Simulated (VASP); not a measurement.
Runs of VASP 6.6.1 on NiO2. The structure is that of space group R-3m (No. 166), or close to it. The cells are those of the table. 

```csv
task,cell,k mesh,cutoff (eV),smearing,gap on the mesh (eV),pressure (GPa),largest force (eV/Å)
relaxation of cell and atoms,"relaxed from a = 2.815, b = 2.815, c = 4.802 Å, angles 106.9, 106.9, 60.0°, 3 atoms",8 × 8 × 4,600,gaussian 0.1 eV,(a),0.4,0.04
single point,"a = 2.776, b = 2.776, c = 4.879 Å, angles 106.4, 106.4, 60.0°, 3 atoms",12 × 12 × 6,520,gaussian 0.02 eV,1.42,(b),0.14
single point,"a = 2.776, b = 2.776, c = 4.893 Å, angles 106.2, 106.2, 60.0°, 3 atoms",8 × 8 × 4,520,gaussian 0.1 eV,1.42,1.4,0.12
single point,"a = 2.769, b = 2.769, c = 4.643 Å, angles 107.3, 107.3, 60.0°, 3 atoms",12 × 12 × 6,520,gaussian 0.02 eV,1.32,4.1,0.15
```

Alike in all rows: level r2SCAN; potentials or basis VASP PAW PBE potentials, release 64 (Ni, O); no spin polarisation.

**Question.** Estimate the missing entries.

**Answer.** (a) 1.33; (b) 1.6.

Caveats: the PAW data sets were made with another functional, which shifts forces and pressure a little; the relaxation stopped at a loose force limit of 0.05 eV/Å, so its end isn't a converged minimum (some runs).

A k mesh can miss the band edges.

Wall-clock times with 3 atoms in the input: r2SCAN single point (3 runs), 2.8 to 15 min each; r2SCAN cell relaxation, 11 min. They ran on one MPI rank of various AMD EPYC and Intel Xeon processors. Launch command: `mpirun -np 1 vasp_std > vasp.out`. The times give a sense of scale, and aren't a controlled comparison. The hosts were shared with other jobs, which can slow a run.
